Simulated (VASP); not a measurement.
# TiO2 (I4_1/amd) in VASP: a series of runs, part 3 of 3

VASP 6.6.1.

## (5) Single point, PBE (11.31 Å³/atom)

This run uses another cell than the first one, of 11.31 Å³/atom.

INCAR reads:

```
SYSTEM = TiO2
ALGO = Normal ; EDIFF = 1E-7
ENCUT = 520 ; GGA = PE
ISIF = 2 ; ISMEAR = 0
LASPH = .TRUE. ; LCHARG = .TRUE.
LELF = .TRUE. ; LREAL = .FALSE.
LVHAR = .TRUE. ; LWAVE = .FALSE.
NBANDS = 33 ; NELM = 100
PREC = Accurate ; SIGMA = 0.02
```

KPOINTS reads:

```
k-points
0
G
  10 10 10
  0 0 0
```

POSCAR reads:

```
TiO2
1.0
   -1.8904859901      1.8904859901      4.7485490967
    1.8904859901     -1.8904859901      4.7485490967
    1.8904859901      1.8904859901     -4.7485490967
Ti O
2 4
Direct
    0.0000000000      0.0000000000      0.0000000000
    0.7500000000      0.2500000000      0.5000000000
    0.2090215998      0.2090215998      0.0000000000
    0.9590215998      0.4590215998      0.5000000000
    0.5409784002      0.0409784002      0.5000000000
    0.7909784002      0.7909784002      0.0000000000
```

Potentials or basis: VASP PAW PBE potentials, release 64 (Ti_sv, O).

Launch:

```bash
$ cat potpaw_PBE.64/Ti_sv/POTCAR potpaw_PBE.64/O/POTCAR > POTCAR
$ mpirun -np 1 vasp_std > vasp.out
```

OUTCAR:

```text
SYSTEM = TiO2
   EDIFF = 1E-7
   ENCUT = 520
   GGA = PE
   ISIF = 2
   ISMEAR = 0
   LASPH = .TRUE.
   LREAL = .FALSE.
   NELM = 100
   PREC = Accurate

 ion  position               nearest neighbor table
   1  0.000  0.000  0.000-   5 1.93   4 1.93   5 1.93   4 1.93   3 1.99   6 1.99
   2  0.750  0.250  0.500-   6 1.93   3 1.93   6 1.93   3 1.93   4 1.99   5 1.99
   3  0.209  0.209  0.000-   2 1.93   2 1.93   1 1.99
   4  0.959  0.459  0.500-   1 1.93   1 1.93   2 1.99
   5  0.541  0.041  0.500-   1 1.93   1 1.93   2 1.99
   6  0.791  0.791  0.000-   2 1.93   2 1.93   1 1.99

  LATTYP: Found a body centered tetragonal cell.
 ALAT       =     3.7809719802
 C/A-ratio  =     2.5118139577

  Lattice vectors:

 A1 = (  -1.8904859901,   1.8904859901,   4.7485490967)
 A2 = (   1.8904859901,  -1.8904859901,   4.7485490967)
 A3 = (   1.8904859901,   1.8904859901,  -4.7485490967)

Analysis of symmetry for initial positions (statically):
=====================================================================
 Subroutine PRICEL returns:
 Original cell was already a primitive cell.

 Routine SETGRP: Setting up the symmetry group for a
 body centered tetragonal supercell.

 Subroutine GETGRP returns: Found 16 space group operations
 (whereof  8 operations were pure point group operations)
 out of a pool of 16 trial point group operations.

The static configuration has the point symmetry D_2d.
 The point group associated with its full space group is D_4h.

Analysis of symmetry for dynamics (positions and initial velocities):
=====================================================================
 Subroutine PRICEL returns:
 Original cell was already a primitive cell.

 Routine SETGRP: Setting up the symmetry group for a
 body centered tetragonal supercell.

 Subroutine GETGRP returns: Found 16 space group operations
[... 127 lines left out ...]
   ISMEAR =     0;   SIGMA  =   0.02  broadening in eV -4-tet -1-fermi 0-gaus
   EFERMI_NEDOS =   21; number of points for ismear=-14 and -15
   IALGO  =     38    algorithm
   IMIX   =      4    mixing-type and parameters
     AMIX     =   0.40;   BMIX     =  1.00
     AMIX_MAG =   1.60;   BMIX_MAG =  1.00
  volume/ion in A,a.u.               =      11.31        76.35
  Fermi-wavevector in a.u.,A,eV,Ry     =   1.458476  2.756120 28.941664  2.127152
  Thomas-Fermi vector in A             =   2.575156
   LORBIT       =      0    0 simple, 1 ext, 2 COOP (PROOUT), +10 PAW based schemes
   GGA     = PE    functional components
   LHFCALC =     F    Hartree Fock is set to
   AEXX    =    0.0000 exact exchange contribution
   IVDW    =     0    specifies the selected vdW correction
   LEPSILON=     F    determine dielectric tensor
   LRPA    =     F    only Hartree local field effects (RPA)
 non-spin polarized calculation
 Gauss-broadening in eV      SIGMA  =   0.02
  energy-cutoff  :      520.00
  volume of cell :       67.88
 maximum number of plane-waves:      1845
 NGX is ok and might be reduce to    42

 number of electron      47.9999990 magnetization

 Free energy of the ion-electron system (eV)
  ---------------------------------------------------
  ext. energy  EPLUGINS =         0.00000000
  ---------------------------------------------------
  free energy    TOTEN  =       -53.81869486 eV

  energy without entropy =      -53.81869486  energy(sigma->0) =      -53.81869486

 E-fermi :   3.6944     XC(G=0): -10.7599

 val. band max:        3.4441321306   @ k =  -0.4000   0.4000   0.0000
 cond. band min:       5.5347068752   @ k =   0.0000   0.0000   0.0000
 fundamental gap:      2.0905747446
 Fermi energy:         3.6944041723

 k-point     1 :       0.0000    0.0000    0.0000
  band No.  band energies     occupation
      1     -52.9573      2.00000
      2     -52.8958      2.00000
      3     -29.4242      2.00000
      4     -29.1845      2.00000
      5     -29.1845      2.00000
      6     -29.1119      2.00000
[... 853 lines left out ...]
     32       9.9644      0.00000
     33      10.8583      0.00000

 [... further k-points ...]
[... 5 lines left out ...]
  --------------------------------------------------------------------------------------
  -------------------------------------------------------------------------------------
  Total        2.6305662      2.6305662      2.6474552      0.0000000      0.0000000      0.0000000
  in kB       62.0857561     62.0857561     62.4843627      0.0000000      0.0000000      0.0000000
  external PRESSURE =      62.2186249 kB  Pullay stress =       0.0000000 kB

 VOLUME and BASIS-vectors are now :
 -----------------------------------------------------------------------------
  energy-cutoff  :      520.00
  volume of cell :       67.88
      direct lattice vectors                 reciprocal lattice vectors
    -1.890485990  1.890485990  4.748549097     0.000000000  0.264482256  0.105295321
     1.890485990 -1.890485990  4.748549097     0.264482256  0.000000000  0.105295321
     1.890485990  1.890485990 -4.748549097     0.264482256  0.264482256  0.000000000

 POSITION                                       TOTAL-FORCE (eV/Angst)
 -----------------------------------------------------------------------------------
      0.00000      0.00000      0.00000         0.000000      0.000000     -0.000000
      0.00000      1.89049      2.37427         0.000000      0.000000      0.000000
      0.00000      0.00000      1.98510        -0.000000      0.000000      0.021751
     -0.00000      1.89049      4.35937         0.000000     -0.000000      0.021751
      0.00000      1.89049      0.38918         0.000000     -0.000000     -0.021751
      0.00000      0.00000      7.51200        -0.000000      0.000000     -0.021751
 -----------------------------------------------------------------------------------
    total drift:                               -0.000000     -0.000000      0.000000

  FREE ENERGIE OF THE ION-ELECTRON SYSTEM (eV)
  ---------------------------------------------------
  free  energy   TOTEN  =       -53.8186948590 eV

  energy  without entropy=      -53.8186948590  energy(sigma->0) =      -53.81869486
```

Run time: 3.9 min. Hardware: 1 thread of AMD EPYC 9R45 (Zen 5), shared host; peak memory 0.34 GiB.

Results:

| Property | Result |
| --- | --- |
| Free energy | -53.8187 eV |
| Pressure | 6.2 GPa |
| Largest force | 0.022 eV/Å |
| Band gap on the k mesh | 2.09 eV (least direct gap 2.45 eV) |

Forces in eV/Å, atoms in the order of the input:
```
Ti   0.000  0.000  0.000
Ti   0.000  0.000  0.000
O    0.000  0.000  0.022
O    0.000  0.000  0.022
O    0.000  0.000 -0.022
O    0.000  0.000 -0.022
```

Caveat: the cell stands under pressure.

## (6) Single point, PBE

This run uses another cell than the first one, of 11.66 Å³/atom.

INCAR reads:

```
SYSTEM = TiO2
ALGO = Normal
EDIFF = 1E-6
ENCUT = 520
GGA = PE
ISIF = 2
ISMEAR = 0
LASPH = .TRUE.
LCHARG = .FALSE.
LREAL = .FALSE.
LWAVE = .FALSE.
NBANDS = 33
NELM = 100
PREC = Accurate
SIGMA = 0.01
```

KPOINTS is that of step 5.

POSCAR reads:

```
TiO2
1.0
   -1.8996082674      1.8996082674      4.8485069703
    1.8996082674     -1.8996082674      4.8485069703
    1.8996082674      1.8996082674     -4.8485069703
Ti O
2 4
Direct
    0.0000000000      0.0000000000      0.0000000000
    0.7500000000      0.2500000000      0.5000000000
    0.2064947456      0.2064947456      0.0000000000
    0.9564947456      0.4564947456      0.5000000000
    0.5435052544      0.0435052544      0.5000000000
    0.7935052544      0.7935052544      0.0000000000
```

Potentials or basis: VASP PAW PBE potentials, release 64 (Ti_sv, O).

Launch:

```bash
$ cat potpaw_PBE.64/Ti_sv/POTCAR potpaw_PBE.64/O/POTCAR > POTCAR
$ mpirun -np 1 vasp_std > vasp.out
```

It took 10 min on 1 thread of Intel Xeon Platinum 8259CL at 2.50GHz (Skylake/Cascade Lake), shared host; peak memory 0.37 GiB.

The run converged. Its results:

- Free energy: -53.8647 eV
- Pressure: 0.7 GPa
- Largest force: 0.019 eV/Å
- Band gap on the k mesh: 2.11 eV (least direct gap 2.41 eV)

Forces on the atoms (eV/Å):
```
Ti   0.000  0.000  0.000
Ti   0.000  0.000  0.000
O    0.000  0.000  0.019
O    0.000  0.000  0.019
O    0.000  0.000 -0.019
O    0.000  0.000 -0.019
```

Stress tensor (GPa, compression positive):
```
0.65 0.00 0.00
0.00 0.65 0.00
0.00 0.00 0.74
```

Levels at points of the mesh, in eV from the valence-band top:
```tsv
k point	band 21	band 22	band 23	band 24	band 25	band 26	band 27	band 28
(0.00, 0.00, 0.00)	-0.79	-0.78	-0.41	-0.41	2.11	2.78	3.97	3.97
(0.50, 0.00, 0.00)	-1.88	-0.87	-0.84	-0.63	3.19	3.46	3.51	3.52
(0.50, 0.50, 0.00)	-1.97	-1.97	-0.04	-0.04	3.21	3.21	3.69	3.69
(0.50, 0.50, 0.50)	-1.23	-1.23	-0.09	-0.09	2.43	2.43	3.70	3.70
```

A k mesh can miss the band edges. Expect the measured gap to be larger: semilocal functionals such as PBE lack the derivative discontinuity.

## (7) Overview

```csv
cell,smearing,gap on the mesh (eV),pressure (GPa),largest force (eV/Å)
"a = 5.128 Å, angles 137.2, 137.2, 62.2°, 6 atoms, atomic positions A",gaussian 0.02 eV,1.86,26.1,0.04
"a = 5.238 Å, angles 138.0, 138.0, 60.9°, 6 atoms, atomic positions B",gaussian 0.02 eV,1.96,18.8,0.03
"a = 5.349 Å, angles 138.8, 138.8, 59.7°, 6 atoms, atomic positions C",gaussian 0.02 eV,2.05,12.3,0.03
"a = 5.449 Å, angles 139.4, 139.4, 58.8°, 6 atoms, atomic positions D",gaussian 0.02 eV,2.09,6.2,0.02
"a = 5.543 Å, angles 139.9, 139.9, 58.0°, 6 atoms, atomic positions E",gaussian 0.01 eV,2.11,0.7,0.02
```

Alike in all rows: task single point; level PBE; potentials or basis VASP PAW PBE potentials, release 64 (Ti_sv, O); no spin polarisation; k mesh 10 × 10 × 10; cutoff (eV) 520.

Caveats: the cell stands under pressure (at least some runs).

Absolute energies hang on the potentials; compare differences alone.
